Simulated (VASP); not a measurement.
**LiF: elastic constants with PBE**

The system is LiF.

```xyz
2
Lattice="0.0000 2.0340 2.0340 2.0340 0.0000 2.0340 2.0340 2.0340 0.0000" Properties=species:S:1:pos:R:3 pbc="T T T"
Li    2.0340    2.0340    2.0340
F     0.0000    0.0000    0.0000
```

```json
{
 "Program": "VASP 6.6.1",
 "Task": "elastic constants",
 "Functional": "PBE",
 "Potentials or basis": "VASP PAW PBE potentials, release 64 (Li_sv, F)",
 "Cutoff": "600 eV",
 "k mesh": "12 × 12 × 12",
 "Occupations": "gaussian, width 0.01 eV",
 "Spin": "no spin polarisation",
 "Dipole correction": "no",
 "Ions in elastic constants": "relaxed",
 "Further INCAR settings": "ALGO = Normal; EDIFF = 1e-08; NBANDS = 12; IBRION = 6; POTIM = 0.015; NSW = 1; ISIF = 3"
}
```

The elastic constants C11, C12, C44 are 106, 43, 59 GPa and the voigt bulk modulus is 64 GPa. The highest phonon frequency at Γ, LO-TO splitting left out is 272 cm⁻¹.

Phonon frequencies in cm⁻¹ (negative: imaginary):
```tsv
q point	frequencies
(0.000, 0.000, 0.000)	-1 -1 -1 272 272 272
```

Elastic tensor in Voigt notation (GPa, in the Cartesian axes of the cell as first typed):
```
106  43  43   0   0   0
 43 106  43   0   0   0
 43  43 106   0   0   0
  0   0   0  59   0   0
  0   0   0   0  59   0
  0   0   0   0   0  59
```

Clamped-ion elastic tensor (GPa):
```
106  43  43   0   0   0
 43 106  43   0   0   0
 43  43 106   0   0   0
  0   0   0  59   0   0
  0   0   0   0  59   0
  0   0   0   0   0  59
```

It took 3.4 min on 1 thread of Intel(R) Xeon(R) 6975P-C (Granite Rapids), with other jobs on the host, peak memory 0.31 GiB.

Pressure term: the cell is under a tension of 0.75 GPa (a pressure of −0.75 GPa), the mean of the first three numbers on OUTCAR's first "in kB" line. By the convention of its IBRION = 6 tables, VASP leaves the pressure out of the nine constants of the upper-left block (C11, C12, …, C33). The slopes of stress against strain, which give the moduli and decide stability, include it. So 0.75 GPa was taken from those nine, and the others, such as C44, are unchanged. That makes C11 106 GPa in place of 107, and the Voigt bulk modulus 64 GPa in place of 65.

Caveat: the cutoff is under 1.25 times the usual one of these potentials, so pressure, stress and relaxed cells hold a basis-set (Pulay) error.
